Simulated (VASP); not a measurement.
# InP (Fm-3m) in VASP: a series of runs, part 2 of 2

VASP 6.6.1.

**3. Single point, PBE0**

This run uses another cell than the first one, of 21.23 Å³/atom.

POSCAR reads:

```
InP
1.0
    0.0000000000      2.7688340000      2.7688340000
    2.7688340000      0.0000000000      2.7688340000
    2.7688340000      2.7688340000      0.0000000000
In P
1 1
Direct
    0.0000000000      0.0000000000      0.0000000000
    0.5000000000      0.5000000000      0.5000000000
```

INCAR.step1 reads:

```
ALGO     = Normal         # electronic algorithm
EDIFF    = 1E-5           # SCF threshold, eV
ENCUT    = 520            # plane-wave cutoff, eV
GGA      = PE             # functional
ISIF     = 2              # what is computed and relaxed
ISMEAR   = -1             # smearing method
LASPH    = True           # aspherical terms in the spheres
LREAL    = False          # projectors in reciprocal space
LWAVE    = True           # write WAVECAR
NBANDS   = 16             # bands
NELM     = 100            # most SCF steps
PREC     = Accurate       # precision mode
SIGMA    = 0.05           # smearing width, eV
```

INCAR.step2 reads:

```
AEXX     = 0.25           # exact-exchange fraction
ALGO     = Normal         # electronic algorithm
EDIFF    = 1E-6           # SCF threshold, eV
ENCUT    = 520            # plane-wave cutoff, eV
GGA      = PE             # functional
ISIF     = 2              # what is computed and relaxed
ISMEAR   = -1             # smearing method
ISTART   = 1            
LASPH    = True           # aspherical terms in the spheres
LCHARG   = True           # write CHGCAR
LELF     = True           # ELF
LHFCALC  = True           # exact exchange
LREAL    = False          # projectors in reciprocal space
LVHAR    = True         
LWAVE    = False          # write WAVECAR
NBANDS   = 16             # bands
NELM     = 100            # most SCF steps
PREC     = Accurate       # precision mode
PRECFOCK = Normal       
SIGMA    = 0.05           # smearing width, eV
```

KPOINTS reads:

```
k-points
0
Gamma
  4 4 4
```

Potentials or basis: VASP PAW PBE potentials, release 64 (In_d, P).

Started as:

```sh
$ cat potpaw_PBE.64/In_d/POTCAR potpaw_PBE.64/P/POTCAR > POTCAR
$ cp INCAR.step1 INCAR
$ mpirun -np 1 vasp_std > vasp.out
$ cp INCAR.step2 INCAR
$ mpirun -np 1 vasp_std > vasp.out
```

OUTCAR:

```text
AEXX = 0.25
   EDIFF = 1E-6
   ENCUT = 520
   GGA = PE
   ISIF = 2
   ISMEAR = -1
   ISTART = 1
   LASPH = True
   LHFCALC = True
   LREAL = False
   NELM = 100
   PREC = Accurate
   PRECFOCK = Normal

 ion  position               nearest neighbor table
   1  0.000  0.000  0.000-   2 2.77   2 2.77   2 2.77   2 2.77   2 2.77   2 2.77
   2  0.500  0.500  0.500-   1 2.77   1 2.77   1 2.77   1 2.77   1 2.77   1 2.77

  LATTYP: Found a face centered cubic cell.
 ALAT       =     5.5376680000

  Lattice vectors:

 A1 = (   0.0000000000,   2.7688340000,   2.7688340000)
 A2 = (   2.7688340000,   0.0000000000,   2.7688340000)
 A3 = (   2.7688340000,   2.7688340000,   0.0000000000)

Analysis of symmetry for initial positions (statically):
=====================================================================
 Subroutine PRICEL returns:
 Original cell was already a primitive cell.

 Routine SETGRP: Setting up the symmetry group for a
 face centered cubic supercell.

 Subroutine GETGRP returns: Found 48 space group operations
 (whereof 48 operations were pure point group operations)
 out of a pool of 48 trial point group operations.

The static configuration has the point symmetry O_h .

[... 151 lines left out ...]
 E-fermi :   7.0541     XC(G=0):  -8.2013

 val. band max:        6.5694888743   @ k =   0.5000   0.0000   0.0000
 cond. band min:       7.1090369294   @ k =   0.5000   0.0000   0.0000
 fundamental gap:      0.5395480552
 Fermi energy:         7.0541231909

 k-point     1 :       0.0000    0.0000    0.0000
  band No.  band energies     occupation
      1      -9.9360      2.00000
      2      -9.9340      2.00000
      3      -9.9101      2.00000
      4      -9.9070      2.00000
      5      -9.9045      2.00000
      6      -7.0145      2.00000
[... 129 lines left out ...]
      3      -9.8856      2.00000
      4      -9.8824      2.00000
      5      -9.7977      2.00000
      6      -3.4341      2.00000
[... 8 lines left out ...]
     15      19.7731      0.00000
     16      21.8964      0.00000

------------------------ aborting loop because EDIFF is reached ----------------------------------------

  FORCE on cell =-STRESS in cart. coord.  units (eV):
  Direction    XX          YY          ZZ          XY          YZ          ZX
  --------------------------------------------------------------------------------------
  -------------------------------------------------------------------------------------
  Total       -0.7641115     -0.7641115     -0.7641115     -0.0000000      0.0000000      0.0000000
  in kB      -28.8367661    -28.8367661    -28.8367661     -0.0000000      0.0000000      0.0000000
  external PRESSURE =     -28.8367661 kB  Pullay stress =       0.0000000 kB

 VOLUME and BASIS-vectors are now :
 -----------------------------------------------------------------------------
  energy-cutoff  :      520.00
  volume of cell :       42.45
      direct lattice vectors                 reciprocal lattice vectors
     0.000000000  2.768834000  2.768834000    -0.180581429  0.180581429  0.180581429
     2.768834000  0.000000000  2.768834000     0.180581429 -0.180581429  0.180581429
     2.768834000  2.768834000  0.000000000     0.180581429  0.180581429 -0.180581429

 POSITION                                       TOTAL-FORCE (eV/Angst)
 -----------------------------------------------------------------------------------
      0.00000      0.00000      0.00000         0.000000      0.000000      0.000000
      2.76883      2.76883      2.76883        -0.000000     -0.000000     -0.000000
 -----------------------------------------------------------------------------------
    total drift:                               -0.000000     -0.000000     -0.000000

  FREE ENERGIE OF THE ION-ELECTRON SYSTEM (eV)
  ---------------------------------------------------
  free  energy   TOTEN  =       -10.0608256635 eV

  energy  without entropy=      -10.0573063489  energy(sigma->0) =      -10.05906601
```

OUTCAR.step1:

```text
EDIFF = 1E-5
   ENCUT = 520
   GGA = PE
   ISIF = 2
   ISMEAR = -1
[... 354 lines left out ...]
 -----------------------------------------------------------------------------------
      0.00000      0.00000      0.00000        -0.000000     -0.000000     -0.000000
      2.76883      2.76883      2.76883         0.000000      0.000000      0.000000
 -----------------------------------------------------------------------------------
    total drift:                               -0.000000      0.000000      0.000000

  FREE ENERGIE OF THE ION-ELECTRON SYSTEM (eV)
  ---------------------------------------------------
  free  energy   TOTEN  =        -7.6614600073 eV

  energy  without entropy=       -7.6515879440  energy(sigma->0) =       -7.65652398
```

It took 16 min on 1 thread of Intel Xeon Platinum 8259CL at 2.50GHz (Skylake/Cascade Lake), shared host; peak memory 0.17 GiB.

What came out:

| Property | Result |
| --- | --- |
| Free energy | -10.0608 eV |
| Pressure | -2.9 GPa |
| Band gap on the k mesh | zero (bands 9 and 10 overlap by 3.01 eV) |

Caveat: the k points lie up to 0.49 Å⁻¹ apart, too coarse for converged energies and pressures of a metal; the PAW data sets were made with another functional, which shifts forces and pressure a little; spin-orbit coupling is left out, which moves the levels of the heavy elements.

**4. Single point, PBEsol**

This run uses another cell than the first one, of 22.08 Å³/atom.

INCAR reads:

```
SYSTEM = InP
PREC = Accurate ; ENCUT = 520
EDIFF = 1E-6 ; ISMEAR = -1
SIGMA = 0.05 ; LREAL = .FALSE.
LASPH = .TRUE. ; NELM = 80
ALGO = Normal ; ISIF = 2
LWAVE = .FALSE. ; LCHARG = .TRUE.
GGA = PS ; LELF = .TRUE.
LVHAR = .TRUE. ; NBANDS = 16
```

KPOINTS reads:

```
Automatic mesh
0
G
  8 8 8
  0 0 0
```

POSCAR reads:

```
InP
1.0
    0.0000000000      2.8052702047      2.8052702047
    2.8052702047      0.0000000000      2.8052702047
    2.8052702047      2.8052702047      0.0000000000
In P
1 1
Direct
    0.0000000000      0.0000000000      0.0000000000
    0.5000000000      0.5000000000      0.5000000000
```

Started as:

```sh
$ cat potpaw_PBE.64/In_d/POTCAR potpaw_PBE.64/P/POTCAR > POTCAR
$ mpirun -np 1 vasp_std > vasp.out
```

It took 14 s on 1 thread of AMD EPYC 9R45 (Zen 5), shared host; peak memory 0.14 GiB.

The run converged. Its results:

| Quantity | Value |
| --- | --- |
| Free energy | -8.7240 eV |
| Pressure | -5.7 GPa |
| Band gap on the k mesh | zero (bands 9 and 10 overlap by 2.52 eV) |

Levels at points of the mesh, in eV from the Fermi level:
```
           k point  band 6  band 7  band 8  band 9  band 10  band 11  band 12  band 13
(0.00, 0.00, 0.00)  -11.81   -0.31   -0.31   -0.31     0.09     6.98     6.98     6.98
(0.50, 0.00, 0.00)   -9.84   -6.56    0.08    0.08     2.30     3.28     3.28     4.78
(0.50, 0.50, 0.00)   -8.84   -4.82   -2.68   -2.29    -2.29     3.75     9.40     9.40
```

Caveat: the cell stands under tension; the PAW data sets were made with another functional, which shifts forces and pressure a little; spin-orbit coupling is left out, which moves the levels of the heavy elements.

**5. Single point, PBEsol**

This run uses another cell than the first one, of 22.50 Å³/atom.

INCAR reads:

```
ALGO = Normal ; EDIFF = 1E-6
ENCUT = 520 ; GGA = PS
ISIF = 2 ; ISMEAR = -1
LASPH = T ; LCHARG = F
LREAL = F ; LWAVE = F
NBANDS = 16 ; NELM = 100
PREC = Accurate ; SIGMA = 0.05
```

KPOINTS reads:

```
k-points
0
Gamma
  8 8 8
```

POSCAR reads:

```
InP
1.0
    0.0000000000      2.8231386496      2.8231386496
    2.8231386496      0.0000000000      2.8231386496
    2.8231386496      2.8231386496      0.0000000000
In P
1 1
Direct
    0.0000000000      0.0000000000      0.0000000000
    0.5000000000      0.5000000000      0.5000000000
```

Started as:

```sh
$ cat potpaw_PBE.64/In_d/POTCAR potpaw_PBE.64/P/POTCAR > POTCAR
$ mpirun -np 1 vasp_std > vasp.out
```

Run time: 13 s. Hardware: 1 thread of AMD EPYC 9R45 (Zen 5), shared host; peak memory 0.14 GiB.

It converged, with:

- Free energy: -8.6913 eV
- Pressure: -6.7 GPa
- Band gap on the k mesh: zero (bands 9 and 10 overlap by 2.45 eV)

Levels at points of the mesh, in eV from the Fermi level:
| k point | band 7 | band 8 | band 9 | band 10 | band 11 | band 12 |
| --- | --- | --- | --- | --- | --- | --- |
| (0.00, 0.00, 0.00) | -0.29 | -0.29 | -0.29 | -0.04 | 6.98 | 6.98 |
| (0.50, 0.00, 0.00) | -6.45 | 0.09 | 0.09 | 2.29 | 3.29 | 3.29 |
| (0.50, 0.50, 0.00) | -4.70 | -2.69 | -2.23 | -2.23 | 3.80 | 9.25 |

Caveat: the cell stands under tension; the PAW data sets were made with another functional, which shifts forces and pressure a little; spin-orbit coupling is left out, which moves the levels of the heavy elements.

**6. Single point, PBE0**

This run uses another cell than the first one, of 19.95 Å³/atom.

POSCAR reads:

```
InP
1.0
    0.0000000000      2.7123113237      2.7123113237
    2.7123113237      0.0000000000      2.7123113237
    2.7123113237      2.7123113237      0.0000000000
In P
1 1
Direct
    0.0000000000      0.0000000000      0.0000000000
    0.5000000000      0.5000000000      0.5000000000
```

INCAR.step1 reads:

```
PREC = Accurate ; ENCUT = 520
EDIFF = 1E-5 ; ISMEAR = -1
SIGMA = 0.05 ; LREAL = False
LASPH = True ; NELM = 80
ALGO = Normal ; ISIF = 2
LWAVE = True ; GGA = PE
NBANDS = 16
```

INCAR.step2 reads:

```
PREC = Accurate ; ENCUT = 520
EDIFF = 1E-7 ; ISMEAR = -1
SIGMA = 0.05 ; LREAL = False
LASPH = True ; NELM = 80
ALGO = Normal ; ISIF = 2
LWAVE = False ; LCHARG = True
GGA = PE ; LHFCALC = True
AEXX = 0.25 ; PRECFOCK = Normal
LELF = True ; LVHAR = True
ISTART = 1 ; NBANDS = 16
```

KPOINTS reads:

```
regular mesh
0
Gamma
  4 4 4
```

Potentials or basis: VASP PAW PBE potentials, release 64 (In_d, P).

Started as:

```sh
$ cat potpaw_PBE.64/In_d/POTCAR potpaw_PBE.64/P/POTCAR > POTCAR
$ cp INCAR.step1 INCAR
$ mpirun -np 1 vasp_std > vasp.out
$ cp INCAR.step2 INCAR
$ mpirun -np 1 vasp_std > vasp.out
```

OUTCAR:

```text
PREC = Accurate
   ENCUT = 520
   EDIFF = 1E-7
   ISMEAR = -1
   LREAL = False
   LASPH = True
   NELM = 80
   ISIF = 2
   GGA = PE
   LHFCALC = True
   AEXX = 0.25
   PRECFOCK = Normal
   ISTART = 1

 ion  position               nearest neighbor table
   1  0.000  0.000  0.000-   2 2.71   2 2.71   2 2.71   2 2.71   2 2.71   2 2.71
   2  0.500  0.500  0.500-   1 2.71   1 2.71   1 2.71   1 2.71   1 2.71   1 2.71

  LATTYP: Found a face centered cubic cell.
 ALAT       =     5.4246226474

  Lattice vectors:

 A1 = (   0.0000000000,   2.7123113237,   2.7123113237)
 A2 = (   2.7123113237,   0.0000000000,   2.7123113237)
 A3 = (   2.7123113237,   2.7123113237,   0.0000000000)

Analysis of symmetry for initial positions (statically):
=====================================================================
 Subroutine PRICEL returns:
 Original cell was already a primitive cell.

 Routine SETGRP: Setting up the symmetry group for a
 face centered cubic supercell.

 Subroutine GETGRP returns: Found 48 space group operations
 (whereof 48 operations were pure point group operations)
 out of a pool of 48 trial point group operations.

The static configuration has the point symmetry O_h .

Analysis of symmetry for dynamics (positions and initial velocities):
=====================================================================
 Subroutine PRICEL returns:
 Original cell was already a primitive cell.

 Routine SETGRP: Setting up the symmetry group for a
 face centered cubic supercell.

 Subroutine GETGRP returns: Found 48 space group operations
 (whereof 48 operations were pure point group operations)
 out of a pool of 48 trial point group operations.
[... 104 lines left out ...]
     AMIX_MAG =   1.60;   BMIX_MAG =  1.00
  volume/ion in A,a.u.               =      19.95       134.65
  Fermi-wavevector in a.u.,A,eV,Ry     =   1.255498  2.372548 21.446537  1.576276
  Thomas-Fermi vector in A             =   2.389252
   LORBIT       =      0    0 simple, 1 ext, 2 COOP (PROOUT), +10 PAW based schemes
   GGA     = PE    functional components
   LHFCALC =     T    Hartree Fock is set to
   PRECFOCK=normal    Normal, Fast or Accurate (Low or Medium for compatibility)
   ENCUT4O =  -1.0   cutoff for four orbital integrals eV
   NKREDX  =     1    reduce k-point grid by
   NKREDY  =     1    reduce k-point grid by
   NKREDZ  =     1    reduce k-point grid by
   AEXX    =    0.2500 exact exchange contribution
   HFSCREEN=    0.0000 screening length (either q_TF or 0.3 A-1)
   HFSCREENC=   0.0000 screening length for correlation (either q_TF or 0.3 A-1)
   ENCUTFOCK=  -1.0 apply spherical cutoff to Coloumb kernel
   IVDW    =     0    specifies the selected vdW correction
   LEPSILON=     F    determine dielectric tensor
   LRPA    =     F    only Hartree local field effects (RPA)
 non-spin polarized calculation
  energy-cutoff  :      520.00
  volume of cell :       39.91
 maximum number of plane-waves:      1090
 NGX is ok and might be reduce to    30

 number of electron      17.9999992 magnetization

 Free energy of the ion-electron system (eV)
  ---------------------------------------------------
  ext. energy  EPLUGINS =         0.00000000
  ---------------------------------------------------
  free energy    TOTEN  =       -10.06454097 eV

  energy without entropy =      -10.06102258  energy(sigma->0) =      -10.06278178

 E-fermi :   7.8479     XC(G=0):  -8.4211

 val. band max:        7.3524943842   @ k =   0.5000   0.0000   0.0000
 cond. band min:       7.9028216750   @ k =   0.5000   0.0000   0.0000
 fundamental gap:      0.5503272909
 Fermi energy:         7.8479044685

 k-point     1 :       0.0000    0.0000    0.0000
  band No.  band energies     occupation
      1      -9.2112      2.00000
      2      -9.2091      2.00000
      3      -9.1801      2.00000
      4      -9.1767      2.00000
      5      -9.1740      2.00000
      6      -6.7553      2.00000
[... 129 lines left out ...]
      3      -9.1517      2.00000
      4      -9.1483      2.00000
      5      -9.0417      2.00000
      6      -2.7390      2.00000
[... 8 lines left out ...]
     15      21.1559      0.00000
     16      22.8965      0.00000

------------------------ aborting loop because EDIFF is reached ----------------------------------------

  FORCE on cell =-STRESS in cart. coord.  units (eV):
  Direction    XX          YY          ZZ          XY          YZ          ZX
  --------------------------------------------------------------------------------------
  -------------------------------------------------------------------------------------
  Total        0.6559595      0.6559595      0.6559595      0.0000000      0.0000000      0.0000000
  in kB       26.3353454     26.3353454     26.3353454      0.0000000      0.0000000      0.0000000
  external PRESSURE =      26.3353454 kB  Pullay stress =       0.0000000 kB

 VOLUME and BASIS-vectors are now :
 -----------------------------------------------------------------------------
  energy-cutoff  :      520.00
  volume of cell :       39.91
      direct lattice vectors                 reciprocal lattice vectors
     0.000000000  2.712311324  2.712311324    -0.184344620  0.184344620  0.184344620
     2.712311324  0.000000000  2.712311324     0.184344620 -0.184344620  0.184344620
     2.712311324  2.712311324  0.000000000     0.184344620  0.184344620 -0.184344620

 POSITION                                       TOTAL-FORCE (eV/Angst)
 -----------------------------------------------------------------------------------
      0.00000      0.00000      0.00000        -0.000000      0.000000     -0.000000
      2.71231      2.71231      2.71231         0.000000     -0.000000      0.000000
 -----------------------------------------------------------------------------------
    total drift:                               -0.000000     -0.000000     -0.000000

  FREE ENERGIE OF THE ION-ELECTRON SYSTEM (eV)
  ---------------------------------------------------
  free  energy   TOTEN  =       -10.0645409713 eV

  energy  without entropy=      -10.0610225819  energy(sigma->0) =      -10.06278178
```

OUTCAR.step1:

```text
PREC = Accurate
   ENCUT = 520
   EDIFF = 1E-5
   ISMEAR = -1
   LREAL = False
[... 355 lines left out ...]
      0.00000      0.00000      0.00000        -0.000000      0.000000      0.000000
      2.71231      2.71231      2.71231         0.000000     -0.000000     -0.000000
 -----------------------------------------------------------------------------------
    total drift:                               -0.000000      0.000000      0.000000

  FREE ENERGIE OF THE ION-ELECTRON SYSTEM (eV)
  ---------------------------------------------------
  free  energy   TOTEN  =        -7.6179430316 eV

  energy  without entropy=       -7.6089182900  energy(sigma->0) =       -7.61343066
```

It took 13 min on 1 thread of AMD EPYC 9R45 (Zen 5), shared host; peak memory 0.14 GiB.

What came out:

```yaml
Free_energy: -10.0645 eV
Pressure: 2.6 GPa
Band_gap_on_the_k_mesh: zero (bands 9 and 10 overlap by 2.93 eV)
```

Levels at points of the mesh, in eV from the Fermi level:
```
           k point  band 7  band 8  band 9  band 10  band 11  band 12
(0.00, 0.00, 0.00)   -1.05   -1.04   -1.04     1.86     7.96     7.97
(0.50, 0.00, 0.00)   -8.47   -0.50    0.05     3.23     4.04     4.06
(0.50, 0.50, 0.00)   -6.66   -3.52   -3.51    -2.87     4.33    11.78
```

Caveat: the k points lie up to 0.50 Å⁻¹ apart, too coarse for converged energies and pressures of a metal; the PAW data sets were made with another functional, which shifts forces and pressure a little; spin-orbit coupling is left out, which moves the levels of the heavy elements.

**7. Summary**

| level | cell | k mesh | grid for exact exchange (PRECFOCK) | share of exact exchange | gap on the mesh (eV) | pressure (GPa) |
| --- | --- | --- | --- | --- | --- | --- |
| PBE0 | a = 3.874 Å, angles 60.0°, 2 atoms | 4 × 4 × 4 | Normal | 0.25 | none | -0.2 |
| PBE0 | a = 3.916 Å, angles 60.0°, 2 atoms | 4 × 4 × 4 | Normal | 0.25 | none | -2.9 |
| PBEsol | a = 3.967 Å, angles 60.0°, 2 atoms | 8 × 8 × 8 | - | - | none | -5.7 |
| PBEsol | a = 3.993 Å, angles 60.0°, 2 atoms | 8 × 8 × 8 | - | - | none | -6.7 |
| PBE0 | a = 3.836 Å, angles 60.0°, 2 atoms | 4 × 4 × 4 | Normal | 0.25 | none | 2.6 |

Alike in all rows: task single point; potentials or basis VASP PAW PBE potentials, release 64 (In_d, P); no spin polarisation; cutoff (eV) 520; smearing fermi-dirac 0.05 eV.

Caveats: some runs use coarse meshes; the PAW data sets were made with another functional, which shifts forces and pressure a little; spin-orbit coupling is left out, which moves the levels of the heavy elements; the cell stands under tension (at least some runs).

Total energies depend on the potentials used, so only differences within one code and one set of settings carry meaning.

The gap in the log of VASP goes by the Fermi energy; the results here count the filled bands.